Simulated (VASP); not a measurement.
# AgBr in VASP: further runs

Runs on AgBr. Level: PBEsol. Tasks: single point.

All numbers are computed with VASP 6.6.1; they aren't measurements. Logs are shortened: lines on timing, memory, paths and dates and some standing lists are left out, and cuts for length are marked.

### 1 The cell of the first run

The cell holds a wire with vacuum, 4 atoms: a = 11.700 Å, b = 9.300 Å, c = 4.547 Å, α = 90.00°, β = 90.00°, γ = 90.00°.

### 2 Single point, PBEsol, collinear spin, ferromagnetic start

The input, INCAR:

```
SYSTEM = AgBr
ALGO = Normal
EDIFF = 1E-6
ENCUT = 400
GGA = PS
GGA_COMPAT = .FALSE.
ISIF = 2
ISMEAR = 0
ISPIN = 2
LASPH = .TRUE.
LCHARG = .FALSE.
LMAXMIX = 4
LORBIT = 11
LREAL = .FALSE.
LWAVE = .FALSE.
MAGMOM = 0.5 0.5 0.5 0.5
NBANDS = 30
NELM = 200
PREC = Accurate
SIGMA = 0.05
```

The input, KPOINTS:

```
k-points
0
G
  1 1 13
  0 0 0
```

The input, POSCAR:

```
AgBr
1.0
   11.7000000000      0.0000000000      0.0000000000
    0.0000000000      9.3000000000      0.0000000000
    0.0000000000      0.0000000000      4.5472634400
Ag Br
2 2
Direct
    0.4336329453      0.5000000000      0.0000000000
    0.5663670547      0.5000000000      0.5000000000
    0.3291852662      0.5000000000      0.5000000000
    0.6708147338      0.5000000000      0.0000000000
```

Potentials or basis: VASP PAW PBE potentials, release 64 (Ag, Br).

Command:

```bash
cat potpaw_PBE.64/Ag/POTCAR potpaw_PBE.64/Br/POTCAR > POTCAR
mpirun -np 1 vasp_std > vasp.out
```

OUTCAR:

```text
SYSTEM = AgBr
   EDIFF = 1E-6
   ENCUT = 400
   GGA = PS
   ISIF = 2
   ISMEAR = 0
   ISPIN = 2
   LASPH = .TRUE.
   LORBIT = 11
   LREAL = .FALSE.
   NELM = 200
   PREC = Accurate

 ion  position               nearest neighbor table
   1  0.434  0.500  0.000-   3 2.58   3 2.58   2 2.75   2 2.75   4 2.78
   2  0.566  0.500  0.500-   4 2.58   4 2.58   1 2.75   1 2.75   3 2.78
   3  0.329  0.500  0.500-   1 2.58   1 2.58   2 2.78
   4  0.671  0.500  0.000-   2 2.58   2 2.58   1 2.78

  LATTYP: Found a simple orthorhombic cell.
 ALAT       =     4.5472634400
 B/A-ratio  =     2.0451861043
 C/A-ratio  =     2.5729760667

  Lattice vectors:

 A1 = (   0.0000000000,   0.0000000000,  -4.5472634400)
 A2 = (   0.0000000000,   9.3000000000,   0.0000000000)
 A3 = (  11.7000000000,   0.0000000000,   0.0000000000)

Analysis of symmetry for initial positions (statically):
=====================================================================
 Subroutine PRICEL returns:
 Original cell was already a primitive cell.

 Routine SETGRP: Setting up the symmetry group for a
 simple orthorhombic supercell.

 Subroutine GETGRP returns: Found  8 space group operations
 (whereof  4 operations were pure point group operations)
 out of a pool of  8 trial point group operations.

The static configuration has the point symmetry C_2v.
 The point group associated with its full space group is D_2h.

Analysis of symmetry for dynamics (positions and initial velocities):
=====================================================================
 Subroutine PRICEL returns:
 Original cell was already a primitive cell.

 Routine SETGRP: Setting up the symmetry group for a
 simple orthorhombic supercell.

 Subroutine GETGRP returns: Found  8 space group operations
 (whereof  4 operations were pure point group operations)
 out of a pool of  8 trial point group operations.

The dynamic configuration has the point symmetry C_2v.
 The point group associated with its full space group is D_2h.

Analysis of structural, dynamic, and magnetic symmetry:
=====================================================================
 Subroutine PRICEL returns:
 Original cell was already a primitive cell.

 Routine SETGRP: Setting up the symmetry group for a
 simple orthorhombic supercell.

 Subroutine GETGRP returns: Found  8 space group operations
 (whereof  4 operations were pure point group operations)
 out of a pool of  8 trial point group operations.

The overall configuration has the point symmetry C_2v.
 The point group associated with its full space group is D_2h.

 Subroutine INISYM returns: Found  8 space group operations
 (whereof  4 operations are pure point group operations),
 and found     1 'primitive' translations

----------------------------------------------------------------------------------------

                                     Primitive cell

  volume of cell :     494.7877

  direct lattice vectors                    reciprocal lattice vectors
    11.700000000  0.000000000  0.000000000     0.085470085  0.000000000  0.000000000
     0.000000000  9.300000000  0.000000000     0.000000000  0.107526882  0.000000000
     0.000000000  0.000000000  4.547263440     0.000000000  0.000000000  0.219912484

  length of vectors
    11.700000000  9.300000000  4.547263440     0.085470085  0.107526882  0.219912484

  position of ions in fractional coordinates (direct lattice)
     0.433632945  0.500000000  0.000000000
     0.566367055  0.500000000  0.500000000
     0.329185266  0.500000000  0.500000000
     0.670814734  0.500000000  0.000000000

  ion indices of the primitive-cell ions
   primitive index   ion index
                 1           1
                 2           2
                 3           3
                 4           4

----------------------------------------------------------------------------------------

 KPOINTS: k-points

Automatic generation of k-mesh.
 Grid dimensions read from file:
 generate k-points for:    1    1   13

 Generating k-lattice:

  Cartesian coordinates                     Fractional coordinates (reciprocal lattice)
     0.085470085  0.000000000  0.000000000     1.000000000  0.000000000  0.000000000
     0.000000000  0.107526882  0.000000000     0.000000000  1.000000000  0.000000000
     0.000000000  0.000000000  0.016916345     0.000000000  0.000000000  0.076923077

  Length of vectors
     0.085470085  0.107526882  0.016916345

  Shift w.r.t. Gamma in fractional coordinates (k-lattice)
     0.000000000  0.000000000  0.000000000

 Subroutine IBZKPT returns following result:
 ===========================================

 Found      7 irreducible k-points:

 Following reciprocal coordinates:
            Coordinates               Weight
  0.000000  0.000000  0.000000      1.000000
  0.000000  0.000000  0.076923      2.000000
  0.000000  0.000000  0.153846      2.000000
  0.000000  0.000000  0.230769      2.000000
  0.000000  0.000000  0.307692      2.000000
  0.000000  0.000000  0.384615      2.000000
  0.000000  0.000000  0.461538      2.000000
   k-points           NKPTS =      7   k-points in BZ     NKDIM =      7   number of bands    NBANDS=     30
   number of dos      NEDOS =    301   number of ions     NIONS =      4
   total plane-waves  NPLWV = 153600
   dimension x,y,z NGX =    80 NGY =   64 NGZ =   30
   dimension x,y,z NGXF=   160 NGYF=  128 NGZF=   60
   ions per type =               2   2
   NGX,Y,Z   is equivalent  to a cutoff of  11.37, 11.44, 10.97 a.u.
   NGXF,Y,Z  is equivalent  to a cutoff of  22.73, 22.88, 21.94 a.u.
 SYSTEM =  AgBr
   PREC   = accura    normal or accurate (medium, high low for compatibility)
   ISTART =      0    job   : 0-new  1-cont  2-samecut
   ICHARG =      2    charge: 1-file 2-atom 10-const
   ISPIN  =      2    spin polarized calculation?
   LNONCOLLINEAR =      F non collinear calculations
   LSORBIT =      F    spin-orbit coupling
   LASPH  =      T    aspherical Exc in radial PAW
   ENCUT  =  400.0 eV  29.40 Ry    5.42 a.u.  19.08 15.17  7.42*2*pi/ulx,y,z
   NELM   =    200;   NELMIN=  2; NELMDL= -5     # of ELM steps
   EDIFF  = 0.1E-05   stopping-criterion for ELM
   LREAL  =      F    real-space projection
   EDIFFG = 0.1E-04   stopping-criterion for IOM
   NSW    =      0    number of steps for IOM
   IBRION =     -1    ionic relax: 0-MD 1-quasi-New 2-CG
   NFREE  =      0    steps in history (QN), initial steepest desc. (CG)
   ISIF   =      2    stress and relaxation
   ISYM   =      2    0-nonsym 1-usesym 2-fastsym
   POTIM  = 0.5000    time-step for ionic-motion
   TEBEG  =    0.0;   TEEND  =   0.0 temperature during run
   PSTRESS=    0.0 pullay stress
   NELECT =      36.0000    total number of electrons
   NUPDOWN=      -1.0000    fix difference up-down
   EMIN   =  10.00;   EMAX   =-10.00  energy-range for DOS
   EFERMI =   0.00;   METHOD = LEGACY
   ISMEAR =     0;   SIGMA  =   0.05  broadening in eV -4-tet -1-fermi 0-gaus
   EFERMI_NEDOS =   21; number of points for ismear=-14 and -15
   IALGO  =     38    algorithm
   IMIX   =      4    mixing-type and parameters
     AMIX     =   0.40;   BMIX     =  1.00
     AMIX_MAG =   1.60;   BMIX_MAG =  1.00
  volume/ion in A,a.u.               =     123.70       834.75
  Fermi-wavevector in a.u.,A,eV,Ry     =   0.683444  1.291521  6.355216  0.467095
  Thomas-Fermi vector in A             =   1.762809
   LORBIT       =     11    0 simple, 1 ext, 2 COOP (PROOUT), +10 PAW based schemes
   GGA     = PS    functional components
   LHFCALC =     F    Hartree Fock is set to
   AEXX    =    0.0000 exact exchange contribution
   IVDW    =     0    specifies the selected vdW correction
   LEPSILON=     F    determine dielectric tensor
   LRPA    =     F    only Hartree local field effects (RPA)
 spin polarized calculation
 Gauss-broadening in eV      SIGMA  =   0.05
  energy-cutoff  :      400.00
  volume of cell :      494.79
 maximum number of plane-waves:      9023
 NGX is ok and might be reduce to    80
   NGX = 39   NGY = 31   NGZ = 15

 number of electron      35.9999982 magnetization       0.0000445

 number of electron      35.9999982 magnetization      -0.0000307

 Free energy of the ion-electron system (eV)
  ---------------------------------------------------
  ext. energy  EPLUGINS =         0.00000000
  ---------------------------------------------------
  free energy    TOTEN  =       -10.73138304 eV

  energy without entropy =      -10.73138304  energy(sigma->0) =      -10.73138304

 E-fermi :  -3.5741     XC(G=0):  -2.8504

 val. band max:       -3.8529459959   @ k =   0.0000   0.0000   0.0000
 cond. band min:      -2.2261315546   @ k =   0.0000   0.0000   0.0000
 fundamental gap:      1.6268144413
 Fermi energy:        -3.5741002478

 spin component 1

 k-point     1 :       0.0000    0.0000    0.0000
  band No.  band energies     occupation
      1     -18.5099      1.00000
      2     -18.4114      1.00000
      3      -8.7212      1.00000
      4      -8.5972      1.00000
      5      -8.4887      1.00000
      6      -8.4185      1.00000
[... 22 lines left out ...]
     29       3.6053      0.00000
     30       3.7597      0.00000

 k-point     2 :       0.0000    0.0000    0.0769
  band No.  band energies     occupation
      1     -18.5030      1.00000
      2     -18.4082      1.00000
      3      -8.7908      1.00000
      4      -8.6962      1.00000
      5      -8.4456      1.00000
      6      -8.1963      1.00000
[... 22 lines left out ...]
     29       3.6392      0.00000
     30       4.0769      0.00000

 k-point     3 :       0.0000    0.0000    0.1538
  band No.  band energies     occupation
      1     -18.4837      1.00000
      2     -18.3995      1.00000
      3      -9.0056      1.00000
      4      -8.6225      1.00000
      5      -8.3186      1.00000
      6      -7.8977      1.00000
[... 98 lines left out ...]
      6      -7.8086      1.00000
[... 22 lines left out ...]
     29       4.3388      0.00000
     30       4.4476      0.00000

 k-point     7 :       0.0000    0.0000    0.4615
  band No.  band energies     occupation
      1     -18.3773      1.00000
      2     -18.3673      1.00000
      3      -9.0622      1.00000
      4      -8.8247      1.00000
      5      -7.8567      1.00000
      6      -7.7825      1.00000
[... 22 lines left out ...]
     29       4.2204      0.00000
     30       4.7069      0.00000
 Fermi energy:        -3.5741002478

 spin component 2

 k-point     1 :       0.0000    0.0000    0.0000
  band No.  band energies     occupation
      1     -18.5099      1.00000
      2     -18.4114      1.00000
      3      -8.7212      1.00000
      4      -8.5972      1.00000
      5      -8.4887      1.00000
      6      -8.4185      1.00000
[... 22 lines left out ...]
     29       3.6474      0.00000
     30       3.7635      0.00000

 k-point     2 :       0.0000    0.0000    0.0769
  band No.  band energies     occupation
      1     -18.5030      1.00000
      2     -18.4082      1.00000
      3      -8.7908      1.00000
      4      -8.6962      1.00000
      5      -8.4456      1.00000
      6      -8.1963      1.00000
[... 22 lines left out ...]
     29       3.6814      0.00000
     30       4.0789      0.00000

 k-point     3 :       0.0000    0.0000    0.1538
  band No.  band energies     occupation
      1     -18.4837      1.00000
      2     -18.3995      1.00000
      3      -9.0056      1.00000
      4      -8.6225      1.00000
      5      -8.3186      1.00000
      6      -7.8977      1.00000
[... 121 lines left out ...]
     29       4.3514      0.00000
     30       4.4897      0.00000

 k-point     7 :       0.0000    0.0000    0.4615
  band No.  band energies     occupation
      1     -18.3773      1.00000
      2     -18.3673      1.00000
      3      -9.0622      1.00000
      4      -8.8247      1.00000
      5      -7.8567      1.00000
      6      -7.7825      1.00000
[... 22 lines left out ...]
     29       4.2253      0.00000
     30       4.7101      0.00000

------------------------ aborting loop because EDIFF is reached ----------------------------------------

  FORCE on cell =-STRESS in cart. coord.  units (eV):
  Direction    XX          YY          ZZ          XY          YZ          ZX
  --------------------------------------------------------------------------------------
  -------------------------------------------------------------------------------------
  Total       -0.1612710     -0.1110998     -0.1138853      0.0000000      0.0000000      0.0000000
  in kB       -0.5222132     -0.3597536     -0.3687732      0.0000000      0.0000000      0.0000000
  external PRESSURE =      -0.4169133 kB  Pullay stress =       0.0000000 kB

 VOLUME and BASIS-vectors are now :
 -----------------------------------------------------------------------------
  energy-cutoff  :      400.00
  volume of cell :      494.79
      direct lattice vectors                 reciprocal lattice vectors
    11.700000000  0.000000000  0.000000000     0.085470085  0.000000000  0.000000000
     0.000000000  9.300000000  0.000000000     0.000000000  0.107526882  0.000000000
     0.000000000  0.000000000  4.547263440     0.000000000  0.000000000  0.219912484

 POSITION                                       TOTAL-FORCE (eV/Angst)
 -----------------------------------------------------------------------------------
      5.07351      4.65000      0.00000         0.000361      0.000000      0.000000
      6.62649      4.65000      2.27363        -0.000361      0.000000      0.000000
      3.85147      4.65000      2.27363         0.010171      0.000000      0.000000
      7.84853      4.65000      0.00000        -0.010171      0.000000      0.000000
 -----------------------------------------------------------------------------------
    total drift:                                0.000000      0.000000      0.000000

  FREE ENERGIE OF THE ION-ELECTRON SYSTEM (eV)
  ---------------------------------------------------
  free  energy   TOTEN  =       -10.7313830364 eV

  energy  without entropy=      -10.7313830364  energy(sigma->0) =      -10.73138304

 total charge

# of ion       s       p       d       tot
------------------------------------------
    1        0.310   0.225   9.301   9.836
    2        0.310   0.225   9.301   9.836
    3        1.600   3.181   0.028   4.809
    4        1.600   3.181   0.028   4.809
--------------------------------------------------
tot          3.821   6.812  18.658  29.290

 magnetization (x)

# of ion       s       p       d       tot
------------------------------------------
    1       -0.000  -0.000   0.000   0.000
    2       -0.000  -0.000   0.000   0.000
    3        0.000  -0.000  -0.000  -0.000
    4        0.000  -0.000  -0.000  -0.000
--------------------------------------------------
tot         -0.000  -0.000   0.000   0.000
```

It took 3 min on 1 thread of Intel Xeon Platinum 8488C (Sapphire Rapids), shared host; peak memory 0.54 GiB.

Results:

```
Free energy                                           : -10.7314 eV
Largest force                                         : 0.010 eV/Å
Band gap on the k mesh                                : 1.63 eV, direct
Net moment                                            : 0.00 μB per cell
Valence electrons inside the program's atomic spheres : Ag 9.84; Br 4.81
```

Forces on the atoms (eV/Å):
```
Ag   0.000  0.000  0.000
Ag   0.000  0.000  0.000
Br   0.010  0.000  0.000
Br  -0.010  0.000  0.000
```

Levels at points of the mesh, in eV from the valence-band top:
Spin up:
```
           k point  band 16  band 17  band 18  band 19  band 20  band 21
(0.00, 0.00, 0.00)    -1.45    -0.64     0.00     1.63     3.34     4.27
```
Spin down:
| k point | band 15 | band 16 | band 17 | band 18 | band 19 | band 20 | band 21 | band 22 |
| --- | --- | --- | --- | --- | --- | --- | --- | --- |
| (0.00, 0.00, 0.00) | -2.29 | -1.45 | -0.64 | 0.00 | 1.63 | 3.34 | 4.27 | 5.20 |

Caveat: the PAW data sets were made with another functional, which shifts forces and pressure a little.

(Part 1 of 2 ends here.)
